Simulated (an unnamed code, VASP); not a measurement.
CaF2 in VASP and in the unnamed code

INCAR

```
ALGO = Normal
EDIFF = 1E-8
ENCUT = 520
GGA = PS
GGA_COMPAT = False
ISIF = 2
ISMEAR = -1
LASPH = True
LCHARG = False
LEFG = True
LREAL = False
LWAVE = False
NBANDS = 19
NELM = 120
PREC = Accurate
SIGMA = 0.02
```

File KPOINTS:

```
k-points
0
Gamma
  8 8 8
```

POSCAR

```
CaF2
1.0
    0.0000000000      2.7312500000      2.7312500000
    2.7312500000      0.0000000000      2.7312500000
    2.7312500000      2.7312500000      0.0000000000
Ca F
1 2
Direct
    0.0000000000      0.0000000000      0.0000000000
    0.2500000000      0.2500000000      0.2500000000
    0.7500000000      0.7500000000      0.7500000000
```

Input for the unnamed code:

```yaml
crystal:
  lattice:
    - [0.0, 2.73125, 2.73125]
    - [2.73125, 0.0, 2.73125]
    - [2.73125, 2.73125, 0.0]
  atoms:
    - { symbol: Ca, position: [0.0, 0.0, 0.0] }
    - { symbol: F, position: [0.25, 0.25, 0.25] }
    - { symbol: F, position: [0.75, 0.75, 0.75] }
kpoints:
  mp_grid: { grid: [8, 8, 8] }
  band_path:
    path:
      - [0.0, 0.0, 0.0]
      - [0.5, 0.0, 0.5]
      - [0.625, 0.25, 0.625]
      - [0.375, 0.375, 0.75]
      - [0.0, 0.0, 0.0]
      - [0.5, 0.5, 0.5]
      - [0.5, 0.25, 0.75]
      - [0.5, 0.0, 0.5]
    npoints: 14
scf:
  occupations: { method: fermi_dirac, width: 0.02 }
hamiltonian:
  xc: pbesol
  pseudopotentials: { kind: paw }
output:
  forces: true
  stress: true
  eigenvalues: true
  efg: { contact_densities: true }
  populations: true
  bader: true
  dos: { projected: true, de: 0.2, e_range: [-14, 8] }
  write_density: true
  write_potential: true
  elf: true
  volumetric_format: npy
```

Alike in both runs: task electric field gradients; functional PBEsol; k mesh 8 × 8 × 8; occupations fermi-dirac, width 0.02 eV; no spin polarisation.

```csv
,VASP,unnamed code
version,VASP 6.6.1,unnamed code
potentials or method,"VASP PAW PBE potentials, release 64 (Ca_sv, F)","PAW with the unnamed code's default frozen-core files, scalar-relativistic"
plane-wave cutoff (eV),520,420
valence electrons in the cell,24,24
```

VASP gave:

| Quantity | Value |
| --- | --- |
| gap on the k mesh at the Fermi level (eV) | 7.09 |
| pressure (GPa) | -1.7 |

Problem. What did the unnamed code give for the same quantities?

Solution. gap on the k mesh at the Fermi level (eV): 7.11; pressure (GPa): -1.9.

VASP's potentials were made for PBE, not for PBEsol.

Run times:

- unnamed code: 13 s of wall time on 1 thread of an Arm Neoverse V1, started by `dft run input.yaml --threads 1 --pin off --max-ram 6144MiB --backend cpu --events-out ev --progress --plain --runs-dir out`.

Each time is that of a single run on a host shared with other jobs, which can slow it. A run may also have computed things that aren't shown. The unnamed code was a development build. These times show the scale of the cost.
